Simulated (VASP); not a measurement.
# Al2O3 (P1) in VASP: further runs

Runs on Al2O3. Level: LDA. Tasks: single point.

Everything below comes from runs of VASP 6.6.1. Logs are shortened: lines on timing, memory, paths and dates and some standing lists are left out, and cuts for length are marked.

### 1 The cell of the first run

The typed cell holds 20 atoms: a = 9.010 Å, b = 9.010 Å, c = 9.010 Å, α = 30.40°, β = 30.40°, γ = 30.40°.

### 2 Single point, LDA

The input, INCAR:

```
PREC     = Accurate       # precision mode
ENCUT    = 520            # plane-wave cutoff, eV
EDIFF    = 1E-7           # SCF threshold, eV
ISMEAR   = -1             # smearing method
SIGMA    = 0.3            # smearing width, eV
LREAL    = Auto         
LASPH    = T              # aspherical terms in the spheres
NELM     = 100            # most SCF steps
ALGO     = Normal         # electronic algorithm
ISIF     = 2              # what is computed and relaxed
LWAVE    = F              # write WAVECAR
LCHARG   = T              # write CHGCAR
GGA      = CA             # functional
LELF     = T              # ELF
LVHAR    = T            
NBANDS   = 64             # bands
```

The input, KPOINTS:

```
regular mesh
0
Gamma
  3 3 3
```

The input, POSCAR:

```
Al2O3
1.0
   -2.3621000000     -1.3637590000      8.5873330000
    2.3621000000     -1.3637590000      8.5873330000
    0.0000000000      2.7275180000      8.5873330000
Al O
8 12
Direct
    0.1743020083      0.2466952178      0.1231298038
    0.0116059960      0.1135491822      0.1025406617
    0.3167661810      0.3966527226      0.2770399501
    0.3780545069      0.4581103894      0.4513361242
    0.6219329616      0.7448744120      0.6719280522
    0.6076827738      0.6114506075      0.5133253460
    0.8030814238      0.8191688036      0.8523714043
    0.8973471182      0.9866744117      0.8961082264
    0.2891740081      0.9904567650      0.6118412357
    0.6209550985      0.3534812405      0.8997544021
    0.9371314770      0.6898515143      0.2643842120
    0.1575080827      0.6256085018      0.8421144389
    0.8778321318      0.2274786328      0.5210148945
    0.5335109359      0.9373041708      0.1682618920
    0.7744671701      0.4723207749      0.1370177139
    0.0932293659      0.8437479722      0.4408078252
    0.4167776771      0.1551884133      0.8206082979
    0.6122761361      0.1239818217      0.3873039211
    0.3452795864      0.7325620892      0.0532778466
    0.0150066108      0.4191385273      0.7007357382
```

Potentials or basis: VASP PAW LDA potentials, release 64 (Al, O).

Run with:

```bash
$ cat potpaw_LDA.64/Al/POTCAR potpaw_LDA.64/O/POTCAR > POTCAR
$ mpirun -np 1 vasp_std > vasp.out
```

OUTCAR:

```text
PREC = Accurate
   ENCUT = 520
   EDIFF = 1E-7
   ISMEAR = -1
   LREAL = Auto
   LASPH = T
   NELM = 100
   ISIF = 2
   GGA = CA

 ion  position               nearest neighbor table
   1  0.174  0.247  0.123-  12 1.72  14 1.78  13 1.80  17 1.84  15 2.04  16 2.22   7 2.52   2 2.74
                             7 2.76   6 3.04   7 3.14   6 3.20   4 3.26   6 3.28   8 3.33
   2  0.012  0.114  0.103-  18 1.86  20 1.86  19 1.88  16 1.93  15 1.95  17 2.15   4 2.72   1 2.74
                             4 2.79   4 2.81   5 3.05   5 3.20   3 3.25   5 3.27   7 3.32   3 3.32
   3  0.317  0.397  0.277-  18 1.78  19 1.79  11 1.80  10 1.89   9 1.95  20 2.12   4 2.57   5 2.58
                             5 2.77   5 2.94   8 3.22   2 3.25   8 3.25   2 3.32   8 3.35
   4  0.378  0.458  0.451-  16 1.77  17 1.83  15 1.87  18 1.95  20 1.95  19 2.08   3 2.57   2 2.72
                             2 2.79   2 2.81   7 3.06   7 3.15   1 3.26   7 3.29   5 3.35
   5  0.622  0.745  0.672-  18 1.74  19 1.75   9 1.86  20 1.89  10 2.05  11 2.13   3 2.58   6 2.66
                             3 2.77   3 2.94   2 3.05   2 3.20   2 3.27   4 3.35
   6  0.608  0.611  0.513-  14 1.78  13 1.80  11 1.93  10 1.95  12 2.07   9 2.15   8 2.63   5 2.66
                             8 2.66   8 3.00   1 3.04   1 3.20   7 3.23   1 3.28
   7  0.803  0.819  0.852-  15 1.68  17 1.85  12 1.85  16 1.87  14 1.99  13 2.18   1 2.52   8 2.64
                             1 2.76   4 3.06   1 3.14   4 3.15   6 3.23   4 3.29   2 3.32
   8  0.897  0.987  0.896-  10 1.72  11 1.84   9 1.87  14 1.93  13 1.97  12 1.98   6 2.63   7 2.64
                             6 2.66   6 3.00   3 3.22   3 3.25   1 3.33   3 3.35
   9  0.289  0.990  0.612-   5 1.86   8 1.87   3 1.95   6 2.15
  10  0.621  0.353  0.900-   8 1.72   3 1.89   6 1.95   5 2.05
  11  0.937  0.690  0.264-   3 1.80   8 1.84   6 1.93   5 2.13
  12  0.158  0.626  0.842-   1 1.72   7 1.85   8 1.98   6 2.07
  13  0.878  0.227  0.521-   1 1.80   6 1.80   8 1.97   7 2.18
  14  0.534  0.937  0.168-   1 1.78   6 1.78   8 1.93   7 1.99
  15  0.774  0.472  0.137-   7 1.68   4 1.87   2 1.95   1 2.04
  16  0.093  0.844  0.441-   4 1.77   7 1.87   2 1.93   1 2.22
  17  0.417  0.155  0.821-   4 1.83   1 1.84   7 1.85   2 2.15
  18  0.612  0.124  0.387-   5 1.74   3 1.78   2 1.86   4 1.95
  19  0.345  0.733  0.053-   5 1.75   3 1.79   2 1.88   4 2.08
  20  0.015  0.419  0.701-   2 1.86   5 1.89   4 1.95   3 2.12

  LATTYP: Found a trigonal (rhomboedric) cell.
 ALAT       =     9.0100856307
 COS(alpha) =     0.8625424123

  Lattice vectors:

 A1 = (  -2.3621000000,  -1.3637590000,   8.5873330000)
 A2 = (   2.3621000000,  -1.3637590000,   8.5873330000)
 A3 = (   0.0000000000,   2.7275180000,   8.5873330000)

Analysis of symmetry for initial positions (statically):
=====================================================================
 Subroutine PRICEL returns:
 Original cell was already a primitive cell.

 Routine SETGRP: Setting up the symmetry group for a
 trigonal (rhombohedral) supercell.

[... 156 lines left out ...]
   EMIN   =  10.00;   EMAX   =-10.00  energy-range for DOS
   EFERMI =   0.00;   METHOD = LEGACY
   ISMEAR =    -1;   SIGMA  =   0.30  broadening in eV -4-tet -1-fermi 0-gaus
   EFERMI_NEDOS =   21; number of points for ismear=-14 and -15
   IALGO  =     38    algorithm
   IMIX   =      4    mixing-type and parameters
     AMIX     =   0.40;   BMIX     =  1.00
     AMIX_MAG =   1.60;   BMIX_MAG =  1.00
  volume/ion in A,a.u.               =       8.30        56.00
  Fermi-wavevector in a.u.,A,eV,Ry     =   1.364007  2.577600 25.313863  1.860516
  Thomas-Fermi vector in A             =   2.490361
   LORBIT       =      0    0 simple, 1 ext, 2 COOP (PROOUT), +10 PAW based schemes
   GGA     = CA    functional components
   LHFCALC =     F    Hartree Fock is set to
   AEXX    =    0.0000 exact exchange contribution
   IVDW    =     0    specifies the selected vdW correction
   LEPSILON=     F    determine dielectric tensor
   LRPA    =     F    only Hartree local field effects (RPA)
 non-spin polarized calculation
  energy-cutoff  :      520.00
  volume of cell :      165.98
 maximum number of plane-waves:      4487
 NGX is ok and might be reduce to    70
   NGX = 33   NGY = 33   NGZ = 33

 number of electron      96.0000003 magnetization

 Free energy of the ion-electron system (eV)
  ---------------------------------------------------
  ext. energy  EPLUGINS =         0.00000000
  ---------------------------------------------------
  free energy    TOTEN  =      -163.57221117 eV

  energy without entropy =     -163.57200829  energy(sigma->0) =     -163.57210973

 E-fermi :   9.8848     XC(G=0): -12.2808

 val. band max:        6.5350444815   @ k =   0.0000   0.0000   0.0000
 cond. band min:      12.3575901833   @ k =   0.0000   0.0000   0.0000
 fundamental gap:      5.8225457018
 Fermi energy:         9.8848397635

 k-point     1 :       0.0000    0.0000    0.0000
  band No.  band energies     occupation
      1     -13.2435      2.00000
      2     -12.3987      2.00000
      3     -11.8699      2.00000
      4     -10.9798      2.00000
      5     -10.6944      2.00000
      6     -10.5007      2.00000
[... 871 lines left out ...]
     59      17.1847      0.00000
     60      17.3037      0.00000
 [bands above 60 left out]

------------------------ aborting loop because EDIFF is reached ----------------------------------------

  FORCE on cell =-STRESS in cart. coord.  units (eV):
  Direction    XX          YY          ZZ          XY          YZ          ZX
  --------------------------------------------------------------------------------------
  -------------------------------------------------------------------------------------
  Total        7.6194901      7.2460255      7.0533957     -6.0728995     -2.8790952      2.6348644
  in kB       73.5514143     69.9463372     68.0868696    -58.6220783    -27.7920862     25.4345108
  external PRESSURE =      70.5282070 kB  Pullay stress =       0.0000000 kB

 VOLUME and BASIS-vectors are now :
 -----------------------------------------------------------------------------
  energy-cutoff  :      520.00
  volume of cell :      165.98
      direct lattice vectors                 reciprocal lattice vectors
    -2.362100000 -1.363759000  8.587333000    -0.211676051 -0.122211231  0.038816864
     2.362100000 -1.363759000  8.587333000     0.211676051 -0.122211231  0.038816864
     0.000000000  2.727518000  8.587333000     0.000000000  0.244422463  0.038816864

 POSITION                                       TOTAL-FORCE (eV/Angst)
 -----------------------------------------------------------------------------------
      0.17100     -0.23830      4.67260        -1.301777      2.744937     -0.816480
      0.24080      0.10900      1.95530        -0.668982     -0.743150      0.391902
      0.18870     -0.21730      8.50540         0.105195      2.308679     -3.027743
      0.18910      0.09070     11.05620        -0.055176     -0.051559      0.246748
      0.29040     -0.03130     17.50730        -1.822516     -0.343369     -1.509304
      0.00890     -0.26250     14.87720         1.385028      1.791518      0.635236
[... 12 lines left out ...]
      0.91480     -1.32460      9.71330         0.641611      1.042058      1.486974
      0.95460      1.31920      9.74560         0.207793     -0.651028      0.328273
 -----------------------------------------------------------------------------------
    total drift:                               -0.001545      0.002930     -0.001415

  FREE ENERGIE OF THE ION-ELECTRON SYSTEM (eV)
  ---------------------------------------------------
  free  energy   TOTEN  =      -163.5722111739 eV

  energy  without entropy=     -163.5720082861  energy(sigma->0) =     -163.57210973
```

stdout:

```text
POSCAR found type information on POSCAR AlO
 POSCAR found :  2 types and      20 ions
 scaLAPACK will be used
 LDA part: xc-table for (Slater(with rela. corr.)+CA(PZ))
 , standard interpolation
 POSCAR, INCAR and KPOINTS ok, starting setup
 FFT: planning ... GRIDC
 FFT: planning ... GRID_SOFT
 FFT: planning ... GRID
 WAVECAR not read
 entering main loop
```

Run time: 38 min. Hardware: 1 thread of AMD EPYC 7R43 (Zen 3), shared host; peak memory 0.49 GiB.

What came out:

```yaml
Free_energy: -163.5722 eV
Pressure: 7.1 GPa
Largest_force: 4.577 eV/Å
Band_gap_on_the_k_mesh: 5.82 eV
```

Forces in eV/Å, atoms in the order of the input:
```
Al  -1.302  2.745 -0.816
Al  -0.669 -0.743  0.392
Al   0.105  2.309 -3.028
Al  -0.055 -0.052  0.247
Al  -1.823 -0.343 -1.509
Al   1.385  1.792  0.635
Al   2.661 -3.688  0.516
Al  -2.206 -1.380  0.201
O   -0.577 -0.565 -1.059
O    2.554 -0.451  1.358
O    0.792  1.530 -1.011
O    0.205 -0.627  1.328
O    0.903  0.905  1.189
O   -1.715 -0.967 -0.237
O   -1.532  1.396 -1.369
O    0.862 -0.298 -0.445
O    0.596  0.138 -1.090
O   -1.032 -2.089  2.885
O    0.642  1.042  1.487
O    0.208 -0.651  0.328
```

Stress tensor (GPa, compression positive):
```
 7.36 -5.86  2.54
-5.86  6.99 -2.78
 2.54 -2.78  6.81
```

Caveat: the k points lie up to 0.52 Å⁻¹ apart; an odd mesh through Γ misses points on the zone boundary, where band edges can lie; forces of over 1 eV/Å act on the atoms, so gaps and moduli don't describe the material at rest.

### 3 Single point, LDA

The input, INCAR:

```
SYSTEM = Al2O3
PREC = Accurate
ENCUT = 520
EDIFF = 1E-7
ISMEAR = -1
SIGMA = 0.3
LREAL = Auto
LASPH = .True.
NELM = 100
ALGO = Normal
ISIF = 2
LWAVE = .False.
LCHARG = .True.
GGA = CA
LELF = .True.
LVHAR = .True.
NBANDS = 64
```

The input, KPOINTS:

```
Automatic mesh
0
Gamma
  3 3 3
  0 0 0
```

The input, POSCAR:

```
Al2O3
1.0
   -2.3621000000     -1.3637590000      8.5873330000
    2.3621000000     -1.3637590000      8.5873330000
    0.0000000000      2.7275180000      8.5873330000
Al O
8 12
Direct
    0.1955842841      0.2124760329      0.1740761857
    0.1047357988      0.1238289786     -0.0046535817
    0.3440414528      0.4069515752      0.2699060101
    0.4248616590      0.5198195354      0.3971440265
    0.7038970516      0.7480526759      0.6141515871
    0.6272915013      0.5993079274      0.5331902522
    0.8291609939      0.8726392547      0.8044842986
    0.9997775313      0.9945279652      0.8495460230
    0.3473739735      1.0117827623      0.5938594102
    0.6363965232      0.4166344471      0.8499230667
    0.9672665128      0.6969138605      0.2426165333
    0.2587148522      0.6407477890      0.7608200100
    0.9166816956      0.2056195052      0.5372827469
    0.6169981155      0.9601249941      0.0980069920
    0.7949872089      0.5099865739      0.1251209858
    0.1312916078      0.8815985381      0.4161798575
    0.4081232796      0.1585995507      0.8252460150
    0.7325292630      0.1096513154      0.3343080939
    0.4311110940      0.7056125969      0.0089521551
    0.1036643525      0.4468759015      0.6003642235
```

Potentials or basis: VASP PAW LDA potentials, release 64 (Al, O).

Run with:

```bash
$ cat potpaw_LDA.64/Al/POTCAR potpaw_LDA.64/O/POTCAR > POTCAR
$ mpirun -np 1 vasp_std > vasp.out
```

Wall time 38 min (1 thread of AMD EPYC 7R43 (Zen 3), shared host); peak memory 0.5 GiB.

It converged, with:

| Item | Value |
| --- | --- |
| Free energy | -160.6184 eV |
| Pressure | 15.4 GPa |
| Largest force | 4.823 eV/Å |
| Band gap on the k mesh | 4.72 eV |

Forces on the atoms (eV/Å):
```
Al  -0.860 -3.721 -2.641
Al  -0.757 -0.128  2.349
Al  -1.870 -0.633 -2.162
Al  -1.572  1.508 -1.263
Al  -1.053 -0.780 -0.094
Al   0.111 -3.452 -1.854
Al   0.701 -0.388  1.493
Al   1.824  1.064 -4.336
O    0.751 -1.571 -2.614
O   -2.666  1.876  2.746
O   -0.585  1.593  1.073
O    1.047  4.155 -0.534
O    2.494 -0.049  3.083
O   -0.229  2.346  0.246
O   -1.675 -1.084  0.128
O   -0.019 -0.213 -1.725
O    0.054 -1.980  1.130
O    0.826 -0.421 -1.181
O    2.413  0.191  3.762
O    1.065  1.691  2.393
```

Stress tensor (GPa, compression positive):
```
15.26 -0.13  1.91
-0.13 18.67  2.24
 1.91  2.24 12.21
```

Levels at points of the mesh, in eV from the valence-band top:
```
           k point  band 46  band 47  band 48  band 49  band 50  band 51
(0.00, 0.00, 0.00)    -0.73    -0.45     0.00     4.72     6.88     7.22
```

Caveat: the k points lie up to 0.52 Å⁻¹ apart; an odd mesh through Γ misses points on the zone boundary, where band edges can lie; forces of over 1 eV/Å act on the atoms, so gaps and moduli don't describe the material at rest.

[end of part 1 of 2]
